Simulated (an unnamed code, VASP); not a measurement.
NbMo7S16 in VASP and in the unnamed code

```xyz
24
Lattice="6.3380 0.0000 0.0000 -3.1690 5.4889 0.0000 0.0000 0.0000 12.3240" Properties=species:S:1:pos:R:3 pbc="T T T"
Nb    0.0016    1.8258    3.0811
Mo   -1.5772    4.5735    3.0811
Mo    3.1706    1.8192    3.0811
Mo    1.5805    4.5734    3.0811
Mo    1.5885    0.9122    9.2427
Mo    0.0038    3.6570    9.2427
Mo    4.7570    0.9122    9.2427
Mo    3.1728    3.6568    9.2427
S     0.0038    1.8271    7.6949
S    -1.5805    4.5717    7.6948
S     3.1728    1.8269    7.6948
S     1.5881    4.5717    7.6948
S     1.6111    0.8965    1.5121
S     0.0016    3.6842    1.5121
S     4.7302    0.8965    1.5122
S     3.1706    3.6554    1.5416
S     0.0038    1.8271   10.7905
S    -1.5805    4.5717   10.7906
S     3.1728    1.8269   10.7906
S     1.5881    4.5717   10.7906
S     1.6111    0.8965    4.6501
S     0.0016    3.6842    4.6501
S     4.7302    0.8965    4.6501
S     3.1706    3.6554    4.6206
```

Alike in both runs: task single point; functional PBEsol; k mesh 3 × 3 × 2; occupations gaussian, width 0.05 eV; collinear spin.

|  | VASP | unnamed code |
| --- | --- | --- |
| version | VASP 6.6.1 | unnamed code |
| potentials or method | VASP PAW PBE potentials, release 64 (Nb_sv, Mo_sv, S) | scalar-relativistic, plane waves, PAW |
| plane-wave cutoff (eV) | 520 | 420 |
| valence electrons in the cell | 207 | 207 |

|  | VASP | unnamed code | unnamed code less VASP |
| --- | --- | --- | --- |
| gap on the k mesh at the Fermi level (eV) | none | none | - |
| pressure (GPa) | -0.4 | -0.3 | +0.04 |
| traceless stress, the component that is largest in VASP (GPa) | 0.12 | 0.13 | +0.002 |
| rms of the force components (eV/Å) | 0.012 | 0.008 | -0.0036 |
| net moment per atom (μB) | 0.00 | 0.00 | 0.000 |

VASP's potentials were made for PBE, not for PBEsol. Atom by atom the forces differ by 0.004 eV/Å (rms over components). A gap of «none» marks a metal or a gap that the smearing closes. The unnamed code's warnings: seeded moment not kept.

The k mesh is coarse, so the values compare programs but aren't converged.

Time and hardware:

- unnamed code: 36 s of wall time on 8 threads of an Intel Xeon Platinum 8259CL (Skylake/Cascade Lake), started by `dft run input.yaml --threads 8 --pin off --max-ram 16384MiB --backend cpu --events-out ev --progress --plain --runs-dir out`.

Each time is that of a single run on a shared host, so it is rough. A time includes anything else that the run computed. The unnamed code was a development build.
